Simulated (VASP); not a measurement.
The system is Mg3S2.

```
Mg S
1.0
     2.47459    1.42870    4.65125
    -2.47459    1.42870    4.65125
     0.00000   -2.85741    4.65125
Mg S
3 2
Direct
  0.00000 0.00000 0.50000
  0.50000 0.00000 0.00000
  0.00000 0.50000 0.00000
  0.50000 0.50000 0.50000
  0.00000 0.00000 0.00000
```

The cell was generated, and may not be a known phase.

| Quantity | Value |
| --- | --- |
| Program | VASP 6.6.1 |
| Task | relaxation of cell and atoms |
| Functional | PBE |
| Potentials or basis | VASP PAW PBE potentials, release 64 (Mg, S) |
| Cutoff | 600 eV |
| k mesh | 4 × 4 × 4 |
| Occupations | gaussian, width 0.2 eV |
| Spin | no spin polarisation |

At the start: pressure 15.8 GPa; volume 19.73 Å³/atom.

How do energy, volume and symmetry change on relaxing?

Over 8 steps the energy falls by 527.1 meV/atom and the volume is 22.70 Å³/atom (+15.0 %); space group R-3m (No. 166, to 0.1 Å) before and after.

Step by step:
| step | energy change (eV) | largest force (eV/Å) | pressure (GPa) | volume (Å³) |
| --- | --- | --- | --- | --- |
| 1 | 0.0000 | 0.0000 | 15.79 | 98.67 |
| 2 | -2.3076 | 0.0000 | -2.98 | 127.46 |
| 3 | -2.3071 | 0.0000 | -2.67 | 126.41 |
| 4 | -2.5184 | 0.0000 | -1.53 | 120.12 |
| 5 | -2.6192 | 0.0000 | -0.08 | 114.44 |
| 6 | -2.6292 | 0.0000 | 0.77 | 111.80 |
| 7 | -2.6294 | 0.0000 | 0.66 | 112.12 |
| 8 | -2.6356 | 0.0000 | 0.04 | 113.50 |

Final structure:
```
Mg S
1.0
     2.89194    1.66966    3.91756
    -2.89194    1.66966    3.91756
     0.00000   -3.33932    3.91756
Mg S
3 2
Direct
  0.00000 0.00000 0.50000
  0.50000 0.00000 0.00000
  0.00000 0.50000 0.00000
  0.50000 0.50000 0.50000
  0.00000 0.00000 0.00000
```

Caveat: the k points lie up to 0.34 Å⁻¹ apart in the final cell; the volume moved by over 15 % at a fixed basis, so the end points are rough.

Timing: the PBE cell relaxation behind this (5 atoms in its input) took 6.9 min of wall time on one MPI rank of Intel Xeon 8481C. The command was `mpirun -np 1 vasp_std > vasp.out`. The host was shared with other jobs, which can slow a run.
